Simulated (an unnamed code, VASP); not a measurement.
# Two plane-wave programs on BP

INCAR

```
SYSTEM = BP
  PREC = Accurate
  ENCUT = 520
  EDIFF = 1E-6
  ISMEAR = -1
  SIGMA = 0.02
  LREAL = .False.
  LASPH = .True.
  NELM = 100
  ALGO = Normal
  ISIF = 2
  LWAVE = .False.
  LCHARG = .False.
  GGA = PE
  NBANDS = 11
```

Contents of KPOINTS:

```
regular mesh
0
Gamma
  10 10 10
  0 0 0
```

POSCAR

```
BP
1.0
   -0.0652140721      2.2683155501      2.2683155501
    2.2683155501     -0.0652140721      2.2683155501
    2.2031014781      2.2031014781      0.0000000000
B P
1 1
Direct
   -0.0022320362     -0.0022320362      0.0022320362
    0.2522320362      0.2522320362      0.2477679638
```

Input for the unnamed code:

```yaml
crystal:
  lattice:
    - [-0.0652140721, 2.2683155501, 2.2683155501]
    - [2.2683155501, -0.0652140721, 2.2683155501]
    - [2.2031014781, 2.2031014781, 0.0]
  atoms:
    - { symbol: B, position: [-0.0022320362, -0.0022320362, 0.0022320362] }
    - { symbol: P, position: [0.2522320362, 0.2522320362, 0.2477679638] }
kpoints:
  mp_grid: { grid: [10, 10, 10] }
  band_path:
    path:
      - [0.0, 0.0, 0.0]
      - [-0.5, -0.5, 0.0]
      - [-0.375, -0.375, 0.25]
      - [-0.375, 0.0, 0.375]
      - [0.0, 0.0, 0.5]
      - [-0.5, -0.25, 0.25]
    npoints: 1
hamiltonian:
  xc: pbe
scf:
  occupations: { method: fermi_dirac, width: 0.02 }
  n_extra_bands: 4
output:
  forces: true
  stress: true
  eigenvalues: true
```

Change from the starting cell: shear_xy strain -5.8%.

Alike in both runs: task single point; functional PBE; k mesh 10 × 10 × 10; occupations fermi-dirac, width 0.02 eV; no spin polarisation.

|  | VASP | unnamed code |
| --- | --- | --- |
| version | VASP 6.6.1 | unnamed code |
| potentials or method | VASP PAW PBE potentials, release 64 (B, P) | plane waves, PAW |
| plane-wave cutoff (eV) | 520 | 420 |
| valence electrons in the cell | 8 | 8 |

VASP gave:

```
pressure (GPa)                                                : 1.5
traceless stress, the component that is largest in VASP (GPa) : 10.92
rms of the force components (eV/Å)                            : 0.021
```

Question: What did the unnamed code give for the same quantities?

Answer: Pressure (GPa): 1.7; traceless stress, the component that is largest in VASP (GPa): 10.90; rms of the force components (eV/Å): 0.023.

Atom by atom the forces differ by 0.002 eV/Å (rms over components).

Run times:

- unnamed code: 1.4 s of wall time on 4 threads of an Arm Neoverse V2, started by `dft run input.yaml --threads 4 --pin off --max-ram 4608MiB --backend cpu --events-out ev --progress --plain --runs-dir out`.

Each run was timed once on a host shared with other jobs, which can slow it. A time includes anything else that the run computed. The unnamed code was a development build. These times show the scale of the cost.
